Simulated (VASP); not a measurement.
# BN (P6_3mc) in VASP: notebook

The runs below take BN through single point, with PBE+D3(BJ).

All numbers are computed with VASP 6.6.1; they aren't measurements. Logs are shortened: lines on timing, memory, paths and dates and some standing lists are left out, and cuts for length are marked.

## (1) The cell of the first run

Symmetry: P6_3mc, No. 186, hexagonal system. The conventional cell has a = 2.541 Å, b = 2.541 Å, c = 4.203 Å, α = 90.00°, β = 90.00°, γ = 120.00°. B (site symmetry 3m) has 4 N at 1.56 to 1.57 Å within 2.1 Å. N (site symmetry 3m) has 4 B at 1.56 to 1.57 Å within 2.1 Å.

## (2) Single point, PBE+D3(BJ)

File INCAR:

```
  PREC = Accurate
  ENCUT = 600
  EDIFF = 1E-6
  ISMEAR = 0
  SIGMA = 0.02
  LREAL = False
  LASPH = True
  NELM = 120
  ALGO = Normal
  ISIF = 2
  LWAVE = False
  LCHARG = False
  GGA = PE
  IVDW = 12
  NBANDS = 16
  GGA_COMPAT = False
```

File KPOINTS:

```
regular mesh
0
Gamma
  12 12 6
```

File POSCAR:

```
BN
1.0
    2.5411688677      0.0000000000      0.0000000000
   -1.2705844338      2.2007167947      0.0000000000
    0.0000000000      0.0000000000      4.2028501403
B N
2 2
Direct
    0.3333333333      0.6666666667      0.0012361221
    0.6666666667      0.3333333333      0.5012361221
    0.3333333333      0.6666666667      0.3757638779
    0.6666666667      0.3333333333      0.8757638779
```

Potentials or basis: VASP PAW PBE potentials, release 64 (B, N).

The run is started by

```sh
> cat potpaw_PBE.64/B/POTCAR potpaw_PBE.64/N/POTCAR > POTCAR
> mpirun -np 1 vasp_std > vasp.out
```

OUTCAR:

```text
PREC = Accurate
   ENCUT = 600
   EDIFF = 1E-6
   ISMEAR = 0
   LREAL = False
   LASPH = True
   NELM = 120
   ISIF = 2
   GGA = PE
   IVDW = 12
 IVDW          = 12

 ion  position               nearest neighbor table
   1  0.333  0.667  0.001-   4 1.56   4 1.56   4 1.56   3 1.57
   2  0.667  0.333  0.501-   3 1.56   3 1.56   3 1.56   4 1.57
   3  0.333  0.667  0.376-   2 1.56   2 1.56   2 1.56   1 1.57
   4  0.667  0.333  0.876-   1 1.56   1 1.56   1 1.56   2 1.57

  LATTYP: Found a hexagonal cell.
 ALAT       =     2.5411688677
 C/A-ratio  =     1.6539043090

  Lattice vectors:

 A1 = (   2.5411688677,   0.0000000000,   0.0000000000)
 A2 = (  -1.2705844338,   2.2007167947,   0.0000000000)
 A3 = (   0.0000000000,   0.0000000000,   4.2028501403)

Analysis of symmetry for initial positions (statically):
=====================================================================
 Subroutine PRICEL returns:
 Original cell was already a primitive cell.

 Routine SETGRP: Setting up the symmetry group for a
 hexagonal supercell.

 Subroutine GETGRP returns: Found 12 space group operations
 (whereof  6 operations were pure point group operations)
 out of a pool of 24 trial point group operations.

The static configuration has the point symmetry C_3v.
 The point group associated with its full space group is C_6v.

Analysis of symmetry for dynamics (positions and initial velocities):
=====================================================================
 Subroutine PRICEL returns:
 Original cell was already a primitive cell.

 Routine SETGRP: Setting up the symmetry group for a
 hexagonal supercell.

 Subroutine GETGRP returns: Found 12 space group operations
 (whereof  6 operations were pure point group operations)
 out of a pool of 24 trial point group operations.

The dynamic configuration has the point symmetry C_3v.
 The point group associated with its full space group is C_6v.

 Subroutine INISYM returns: Found 12 space group operations
 (whereof  6 operations are pure point group operations),
 and found     1 'primitive' translations

----------------------------------------------------------------------------------------

                                     Primitive cell

  volume of cell :      23.5040

  direct lattice vectors                    reciprocal lattice vectors
     2.541168868  0.000000000  0.000000000     0.393519696  0.227198702  0.000000000
    -1.270584434  2.200716795  0.000000000     0.000000000  0.454397405  0.000000000
     0.000000000  0.000000000  4.202850140     0.000000000  0.000000000  0.237933775

  length of vectors
     2.541168868  2.541168868  4.202850140     0.454397405  0.454397405  0.237933775

  position of ions in fractional coordinates (direct lattice)
     0.333333333  0.666666667  0.001236122
     0.666666667  0.333333333  0.501236122
     0.333333333  0.666666667  0.375763878
     0.666666667  0.333333333  0.875763878

  ion indices of the primitive-cell ions
   primitive index   ion index
                 1           1
                 2           2
                 3           3
                 4           4

----------------------------------------------------------------------------------------

 KPOINTS: regular mesh

Automatic generation of k-mesh.
 Grid dimensions read from file:
 generate k-points for:   12   12    6

 Generating k-lattice:

  Cartesian coordinates                     Fractional coordinates (reciprocal lattice)
     0.032793308  0.018933225  0.000000000     0.083333333  0.000000000  0.000000000
     0.000000000  0.037866450  0.000000000     0.000000000  0.083333333  0.000000000
     0.000000000  0.000000000  0.039655629     0.000000000  0.000000000  0.166666667

  Length of vectors
     0.037866450  0.037866450  0.039655629

  Shift w.r.t. Gamma in fractional coordinates (k-lattice)
     0.000000000  0.000000000  0.000000000

 Subroutine IBZKPT returns following result:
 ===========================================

 Found     76 irreducible k-points:

 Following reciprocal coordinates:
            Coordinates               Weight
  0.000000  0.000000  0.000000      1.000000
  0.083333 -0.000000  0.000000      6.000000
  0.166667 -0.000000  0.000000      6.000000
  0.250000  0.000000  0.000000      6.000000
  0.333333 -0.000000  0.000000      6.000000
  0.416667  0.000000  0.000000      6.000000
[... 16 lines left out ...]
  0.250000  0.000000  0.166667     12.000000
  0.333333 -0.000000  0.166667     12.000000
 [... further k-points ...]
   k-points           NKPTS =     76   k-points in BZ     NKDIM =     76   number of bands    NBANDS=     16
   number of dos      NEDOS =    301   number of ions     NIONS =      4
   total plane-waves  NPLWV =  14400
   dimension x,y,z NGX =    20 NGY =   20 NGZ =   36
   dimension x,y,z NGXF=    40 NGYF=   40 NGZF=   72
   ions per type =               2   2
   NGX,Y,Z   is equivalent  to a cutoff of  13.08, 13.08, 14.24 a.u.
   NGXF,Y,Z  is equivalent  to a cutoff of  26.17, 26.17, 28.48 a.u.
 SYSTEM =  unknown system
   PREC   = accura    normal or accurate (medium, high low for compatibility)
   ISTART =      0    job   : 0-new  1-cont  2-samecut
   ICHARG =      2    charge: 1-file 2-atom 10-const
   ISPIN  =      1    spin polarized calculation?
   LNONCOLLINEAR =      F non collinear calculations
   LSORBIT =      F    spin-orbit coupling
   LASPH  =      T    aspherical Exc in radial PAW
   ENCUT  =  600.0 eV  44.10 Ry    6.64 a.u.   5.08  5.08  8.39*2*pi/ulx,y,z
   NELM   =    120;   NELMIN=  2; NELMDL= -5     # of ELM steps
   EDIFF  = 0.1E-05   stopping-criterion for ELM
   LREAL  =      F    real-space projection
   EDIFFG = 0.1E-04   stopping-criterion for IOM
   NSW    =      0    number of steps for IOM
   IBRION =     -1    ionic relax: 0-MD 1-quasi-New 2-CG
   NFREE  =      0    steps in history (QN), initial steepest desc. (CG)
   ISIF   =      2    stress and relaxation
   ISYM   =      2    0-nonsym 1-usesym 2-fastsym
   POTIM  = 0.5000    time-step for ionic-motion
   TEBEG  =    0.0;   TEEND  =   0.0 temperature during run
   PSTRESS=    0.0 pullay stress
   NELECT =      16.0000    total number of electrons
   NUPDOWN=      -1.0000    fix difference up-down
   EMIN   =  10.00;   EMAX   =-10.00  energy-range for DOS
   EFERMI =   0.00;   METHOD = LEGACY
   ISMEAR =     0;   SIGMA  =   0.02  broadening in eV -4-tet -1-fermi 0-gaus
   EFERMI_NEDOS =   21; number of points for ismear=-14 and -15
   IALGO  =     38    algorithm
   IMIX   =      4    mixing-type and parameters
     AMIX     =   0.40;   BMIX     =  1.00
     AMIX_MAG =   1.60;   BMIX_MAG =  1.00
  volume/ion in A,a.u.               =       5.88        39.65
  Fermi-wavevector in a.u.,A,eV,Ry     =   1.440128  2.721446 28.218040  2.073967
  Thomas-Fermi vector in A             =   2.558906
   LORBIT       =      0    0 simple, 1 ext, 2 COOP (PROOUT), +10 PAW based schemes
   GGA     = PE    functional components
   LHFCALC =     F    Hartree Fock is set to
   AEXX    =    0.0000 exact exchange contribution
   IVDW    =    12    specifies the selected vdW correction
   LEPSILON=     F    determine dielectric tensor
   LRPA    =     F    only Hartree local field effects (RPA)
 non-spin polarized calculation
 Gauss-broadening in eV      SIGMA  =   0.02
  energy-cutoff  :      600.00
  volume of cell :       23.50
 maximum number of plane-waves:       801
   NGX = 11   NGY = 11   NGZ = 17

 number of electron      16.0000003 magnetization

 Free energy of the ion-electron system (eV)
  ---------------------------------------------------
  ext. energy  EPLUGINS =         0.00000000
  ---------------------------------------------------
  free energy    TOTEN  =       -34.83194118 eV

  energy without entropy =      -34.83194118  energy(sigma->0) =      -34.83194118

 E-fermi :   7.7636     XC(G=0): -12.8387

 val. band max:        7.6260858780   @ k =   0.0000   0.0000   0.0000
 cond. band min:      12.8060072525   @ k =   0.3333   0.3333   0.0000
 fundamental gap:      5.1799213746
 Fermi energy:         7.7635864179

 k-point     1 :       0.0000    0.0000    0.0000
  band No.  band energies     occupation
      1     -12.8428      2.00000
      2      -8.6635      2.00000
      3      -3.3454      2.00000
      4       5.4891      2.00000
      5       5.4891      2.00000
      6       7.3528      2.00000
[... 8 lines left out ...]
     15      19.5685      0.00000
     16      23.9141      0.00000

 k-point     2 :       0.0833   -0.0000    0.0000
  band No.  band energies     occupation
      1     -12.6909      2.00000
      2      -8.5468      2.00000
      3      -3.1950      2.00000
      4       4.7946      2.00000
      5       5.2047      2.00000
      6       7.0494      2.00000
[... 8 lines left out ...]
     15      20.0124      0.00000
     16      23.6821      0.00000

 k-point     3 :       0.1667   -0.0000    0.0000
  band No.  band energies     occupation
      1     -12.2403      2.00000
      2      -8.2132      2.00000
      3      -2.7497      2.00000
      4       3.1239      2.00000
      5       4.5370      2.00000
      6       5.6316      2.00000
[... 8 lines left out ...]
     15      21.1670      0.00000
     16      23.0079      0.00000

 k-point     4 :       0.2500    0.0000    0.0000
  band No.  band energies     occupation
      1     -11.5079      2.00000
      2      -7.7254      2.00000
      3      -2.0305      2.00000
      4       1.1447      2.00000
      5       3.7901      2.00000
      6       3.8572      2.00000
[... 8 lines left out ...]
     15      22.6604      0.00000
     16      23.1179      0.00000
[... 324 lines left out ...]
 k-point    22 :       0.1667   -0.0000    0.1667
  band No.  band energies     occupation
      1     -12.0765      2.00000
      2      -8.7471      2.00000
      3      -1.9503      2.00000
      4       3.2693      2.00000
      5       4.6693      2.00000
      6       5.1893      2.00000
[... 8 lines left out ...]
     15      20.8496      0.00000
     16      22.9986      0.00000

 k-point    23 :       0.2500    0.0000    0.1667
  band No.  band energies     occupation
      1     -11.3492      2.00000
      2      -8.1998      2.00000
      3      -1.3779      2.00000
      4       1.3639      2.00000
      5       3.4203      2.00000
      6       3.9297      2.00000
[... 8 lines left out ...]
     15      22.3221      0.00000
     16      23.1988      0.00000

 k-point    24 :       0.3333   -0.0000    0.1667
  band No.  band energies     occupation
      1     -10.3866      2.00000
      2      -7.6117      2.00000
      3      -1.2312      2.00000
      4       0.2232      2.00000
      5       1.6313      2.00000
      6       3.3059      2.00000
[... 8 lines left out ...]
     15      23.7186      0.00000
     16      24.0053      0.00000

 [... further k-points ...]

------------------------ aborting loop because EDIFF is reached ----------------------------------------

 Edisp (eV)   -0.84110

 E8    (eV) :    -0.2487

  FORCE on cell =-STRESS in cart. coord.  units (eV):
  Direction    XX          YY          ZZ          XY          YZ          ZX
  --------------------------------------------------------------------------------------
  -------------------------------------------------------------------------------------
  Total       0.03517     0.03517     0.02727     0.00000     0.00000     0.00000
  in kB       2.39744     2.39744     1.85866     0.00000     0.00000     0.00000
  external pressure =        2.22 kB  Pullay stress =        0.00 kB

 VOLUME and BASIS-vectors are now :
 -----------------------------------------------------------------------------
  energy-cutoff  :      600.00
  volume of cell :       23.50
      direct lattice vectors                 reciprocal lattice vectors
     2.541168868  0.000000000  0.000000000     0.393519696  0.227198702  0.000000000
    -1.270584434  2.200716795  0.000000000     0.000000000  0.454397405  0.000000000
     0.000000000  0.000000000  4.202850140     0.000000000  0.000000000  0.237933775

 POSITION                                       TOTAL-FORCE (eV/Angst)
 -----------------------------------------------------------------------------------
     -0.00000      1.46714      0.00520        -0.000000     -0.000000      0.003409
      1.27058      0.73357      2.10662        -0.000000      0.000000      0.003409
     -0.00000      1.46714      1.57928         0.000000     -0.000000     -0.003409
      1.27058      0.73357      3.68070         0.000000     -0.000000     -0.003409
 -----------------------------------------------------------------------------------
    total drift:                               -0.000000      0.000000     -0.000529

  FREE ENERGIE OF THE ION-ELECTRON SYSTEM (eV)
  ---------------------------------------------------
  free  energy   TOTEN  =       -35.6730386396 eV

  energy  without entropy=      -35.6730386396  energy(sigma->0) =      -35.67303864
```

Run time: 22 s. Hardware: 1 thread of Intel Xeon 8481C, shared host; peak memory 0.17 GiB.

What came out:

* Free energy: -35.6730 eV
* Pressure: 0.2 GPa
* Largest force: 0.003 eV/Å
* Band gap on the k mesh: 5.18 eV (least direct gap 8.31 eV)
* Dispersion energy per atom: -0.210 eV

Forces on the atoms (eV/Å):
```
B    0.000  0.000  0.003
B    0.000  0.000  0.003
N    0.000  0.000 -0.003
N    0.000  0.000 -0.003
```

Levels at points of the mesh, in eV from the valence-band top:
```csv
k point,band 4,band 5,band 6,band 7,band 8,band 9,band 10,band 11,band 12,band 13
"(0.00, 0.00, 0.00)",-2.14,-2.14,-0.27,0.00,0.00,8.39,8.39,8.64,9.60,10.86
"(0.50, 0.00, 0.00)",-7.83,-6.94,-5.01,-4.44,-2.12,6.73,7.99,10.64,11.54,12.98
"(0.00, 0.00, 0.50)",-5.74,-1.18,-1.18,-1.18,-1.18,9.55,9.55,9.96,9.96,9.96
"(0.50, 0.00, 0.50)",-10.06,-3.79,-3.79,-3.59,-3.59,6.62,6.62,10.08,10.08,14.34
```

## (3) Single point, PBE+D3(BJ)

File INCAR:

```
SYSTEM = BN
PREC = Accurate
ENCUT = 600
EDIFF = 1E-6
ISMEAR = 0
SIGMA = 0.1
LREAL = .FALSE.
LASPH = .TRUE.
NELM = 120
ALGO = Normal
ISIF = 2
LWAVE = .FALSE.
LCHARG = .FALSE.
GGA = PE
IVDW = 12
NBANDS = 16
GGA_COMPAT = .FALSE.
```

File KPOINTS:

```
regular mesh
0
G
  9 9 4
  0 0 0
```

File POSCAR:

```
BN
1.0
    2.5400000000      0.0000000000      0.0000000000
   -1.2700000000      2.1997045000      0.0000000000
    0.0000000000      0.0000000000      4.2000000000
B N
2 2
Direct
    0.3333333000      0.6666667000      0.0000000000
    0.6666667000      0.3333333000      0.5000000000
    0.3333333000      0.6666667000      0.3770000000
    0.6666667000      0.3333333000      0.8770000000
```

Potentials or basis: VASP PAW PBE potentials, release 64 (B, N).

The run is started by

```sh
> cat potpaw_PBE.64/B/POTCAR potpaw_PBE.64/N/POTCAR > POTCAR
> mpirun -np 1 vasp_std > vasp.out
```

Run time: 18 s. Hardware: 1 thread of Intel Xeon (Emerald Rapids), shared host; peak memory 0.15 GiB.

It converged, with:

| Property | Result |
| --- | --- |
| Free energy | -35.6702 eV |
| Pressure | 1.0 GPa |
| Largest force | 0.246 eV/Å |
| Band gap on the k mesh | 5.34 eV (least direct gap 8.39 eV) |
| Dispersion energy per atom | -0.211 eV |

Forces in eV/Å, atoms in the order of the input:
```
B    0.000  0.000  0.246
B    0.000  0.000  0.246
N    0.000  0.000 -0.246
N    0.000  0.000 -0.246
```

Stress tensor (GPa, compression positive):
```
1.01 0.00 0.00
0.00 1.01 0.00
0.00 0.00 0.89
```

Levels at points of the mesh, in eV from the valence-band top:
```csv
k point,band 6,band 7,band 8,band 9,band 10,band 11
"(0.00, 0.00, 0.00)",-0.11,0.00,0.00,8.48,8.48,8.61
"(0.00, 0.00, 0.50)",-1.17,-1.17,-1.17,9.59,9.59,10.02
```

## (4) Single point, PBE+D3(BJ)

File INCAR:

```
  PREC = Accurate
  ENCUT = 600
  EDIFF = 1E-6
  ISMEAR = 0
  SIGMA = 0.02
  LREAL = False
  LASPH = True
  NELM = 120
  ALGO = Normal
  ISIF = 2
  LWAVE = False
  LCHARG = False
  GGA = PE
  IVDW = 12
  NBANDS = 16
  GGA_COMPAT = False
```

File KPOINTS:

```
regular mesh
0
Gamma
  12 12 6
```

File POSCAR:

```
BN
1.0
    2.5411688676      0.0000000000      0.0000000000
   -1.2705844338      2.2007167947      0.0000000000
    0.0000000000      0.0000000000      4.2028501404
B N
2 2
Direct
    0.3333333333      0.6666666667      0.0012361221
    0.6666666667      0.3333333333      0.5012361221
    0.3333333333      0.6666666667      0.3757638779
    0.6666666667      0.3333333333      0.8757638779
```

The run is started by

```sh
> cat potpaw_PBE.64/B/POTCAR potpaw_PBE.64/N/POTCAR > POTCAR
> mpirun -np 1 vasp_std > vasp.out
```

Run time: 15 s. Hardware: 1 thread of Intel Xeon 8481C, shared host; peak memory 0.17 GiB.

It converged, with:

```
Free energy                : -35.6730 eV
Pressure                   : 0.2 GPa
Largest force              : 0.003 eV/Å
Band gap on the k mesh     : 5.18 eV (least direct gap 8.31 eV)
Dispersion energy per atom : -0.210 eV
```

Forces in eV/Å, atoms in the order of the input:
```
B    0.000  0.000  0.003
B    0.000  0.000  0.003
N    0.000  0.000 -0.003
N    0.000  0.000 -0.003
```

Levels at points of the mesh, in eV from the valence-band top:
| k point | band 5 | band 6 | band 7 | band 8 | band 9 | band 10 | band 11 | band 12 |
| --- | --- | --- | --- | --- | --- | --- | --- | --- |
| (0.00, 0.00, 0.00) | -2.14 | -0.27 | 0.00 | 0.00 | 8.39 | 8.39 | 8.64 | 9.60 |
| (0.50, 0.00, 0.00) | -6.94 | -5.01 | -4.44 | -2.12 | 6.73 | 7.99 | 10.64 | 11.54 |
| (0.00, 0.00, 0.50) | -1.18 | -1.18 | -1.18 | -1.18 | 9.55 | 9.55 | 9.96 | 9.96 |
| (0.50, 0.00, 0.50) | -3.79 | -3.79 | -3.59 | -3.59 | 6.62 | 6.62 | 10.08 | 10.08 |
